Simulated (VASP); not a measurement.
Set up this calculation in VASP 6.6.1, as the native input.

```
Task                   : single point
Functional             : PBE
Potentials or basis    : VASP PAW PBE potentials, release 64 (Ni, F)
Cutoff                 : 600 eV
k mesh                 : 3 × 3 × 3
Occupations            : gaussian, width 0.15 eV
Spin                   : collinear spin, ferromagnetic start
Starting moments       : [2.0, 0.0, 0.0, 0.0, 0.0] μB
Dipole correction      : no
Further INCAR settings : ALGO = Normal; EDIFF = 1e-06; NBANDS = 31
```

The structure of NiF4 lies in POSCAR:

```
NiF4
1.0
    3.8968559537      0.0000000000      0.0000000000
    0.0000000000      3.8968559537      0.0000000000
    0.0000000000      0.0000000000      3.8968559537
Ni F
1 4
Direct
    0.5000000000      0.5000000000      0.5000000000
    0.5000000000      0.0000000000      0.0000000000
    0.0000000000      0.5000000000      0.0000000000
    0.0000000000      0.0000000000      0.5000000000
    0.0000000000      0.0000000000      0.0000000000
```

The cell was generated, and may not be a known phase.

The input as run:

INCAR

```
PREC = Accurate ; ENCUT = 600
EDIFF = 1E-6 ; ISMEAR = 0
SIGMA = 0.15 ; LREAL = False
LASPH = True ; NELM = 200
ALGO = Normal ; ISIF = 2
LWAVE = False ; LCHARG = False
ISPIN = 2 ; MAGMOM = 2 0 0 0 0
LORBIT = 11 ; LMAXMIX = 4
GGA = PE ; NBANDS = 31
GGA_COMPAT = False
```

KPOINTS

```
regular mesh
0
Gamma
  3 3 3
```

Potentials or basis: VASP PAW PBE potentials, release 64 (Ni, F).

The run is started by

```console
$ cat potpaw_PBE.64/Ni/POTCAR potpaw_PBE.64/F/POTCAR > POTCAR
$ mpirun -np 1 vasp_std > vasp.out
```

It gave:

| Property | Result |
| --- | --- |
| Pressure | 0.3 GPa |
| Band gap on the k mesh | zero (filled and empty bands overlap) |
| Net moment | 2.00 μB per cell |
| Site moments | Ni +1.54; F +0.10 μB |
| Valence electrons inside the program's atomic spheres | Ni 8.30; F 5.93, 5.82 (each value once) |

Caveat: the k points lie up to 0.54 Å⁻¹ apart, too coarse for converged energies and pressures of a metal; a cell with one magnetic atom can't hold antiferromagnetic order, which such compounds often take; semilocal functionals often make such compounds metallic where correlation or magnetic order opens a gap, which also shifts bond lengths.

Wall time 28 s on 1 thread of Intel Xeon 8481C, on a shared host, peak memory 0.2 GiB.
